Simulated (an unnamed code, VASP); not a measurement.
## CsH in VASP and in the unnamed code

Contents of POSCAR:

```
CsH
1.0
    0.1394750000      3.1880000000      3.1880000000
    3.3274750000      0.0000000000      3.3274750000
    3.1880000000      3.1880000000      0.1394750000
Cs H
1 1
Direct
    0.0000000000      0.0000000000      0.0000000000
    0.5000000000      0.5000000000      0.5000000000
```

INCAR.step1

```
PREC = Accurate
ENCUT = 520
ISMEAR = 0
SIGMA = 0.05
LREAL = False
LASPH = True
NELM = 100
NBANDS = 12
GGA = PE
ALGO = Normal
EDIFF = 1E-4
LWAVE = True
LCHARG = False
```

The input INCAR.step2:

```
PREC = Accurate
ENCUT = 520
EDIFF = 1E-6
ISMEAR = 0
SIGMA = 0.05
LREAL = False
LASPH = True
NELM = 100
ALGO = Normal
ISIF = 2
LWAVE = False
LCHARG = False
METAGGA = R2SCAN
LMIXTAU = True
NBANDS = 12
ISTART = 1
```

Contents of KPOINTS:

```
regular mesh
0
Gamma
  6 6 6
```

Input for the unnamed code:

```yaml
crystal:
  lattice:
    - [0.139475, 3.188, 3.188]
    - [3.327475, 0.0, 3.327475]
    - [3.188, 3.188, 0.139475]
  atoms:
    - { symbol: Cs, position: [0.0, 0.0, 0.0] }
    - { symbol: H, position: [0.5, 0.5, 0.5] }
basis:
  ecutwfc: 500
kpoints:
  mp_grid: { grid: [6, 6, 6] }
hamiltonian:
  xc: r2scan
scf:
  occupations: { method: gaussian, width: 0.05 }
output:
  forces: true
  stress: true
  eigenvalues: true
  write_density: true
  write_potential: true
  elf: true
  volumetric_format: npy
```

Change from the starting cell: strain +0.0875 x Voigt [0, 0, 0, 0, 1, 0], atoms carried along.

Alike in both runs: task single point; functional r2SCAN; k mesh 6 × 6 × 6; occupations gaussian, width 0.05 eV; no spin polarisation.

|  | VASP | unnamed code |
| --- | --- | --- |
| version | VASP 6.6.1 | unnamed code |
| potentials or method | VASP PAW PBE potentials, release 64 (Cs_sv, H) | scalar-relativistic, plane waves, PAW |
| plane-wave cutoff (eV) | 520 | 500 |
| valence electrons in the cell | 10 | 10 |

VASP gave:

```
gap on the k mesh at the Fermi level (eV)                     : 2.64
least direct gap on the mesh (eV)                             : 2.64
pressure (GPa)                                                : 0.0
traceless stress, the component that is largest in VASP (GPa) : -0.42
```

Q: Which values does the unnamed code return?

A: gap on the k mesh at the Fermi level (eV): 2.66; least direct gap on the mesh (eV): 2.66; pressure (GPa): 0.0; traceless stress, the component that is largest in VASP (GPa): -0.42.

VASP's potentials were made for PBE, not for r2SCAN.

Spin-orbit coupling is off throughout.

Time and hardware:

- unnamed code: 7.6 s of wall time on 1 thread of an Arm Neoverse V1, started by `dft run input.yaml --threads 1 --pin off --max-ram 2560MiB --backend cpu --events-out ev --progress --plain --runs-dir out`.

Each run was timed once on a host shared with other jobs, which can slow it. A time includes anything else that the run computed. The unnamed code was a development build. These times show the scale of the cost.
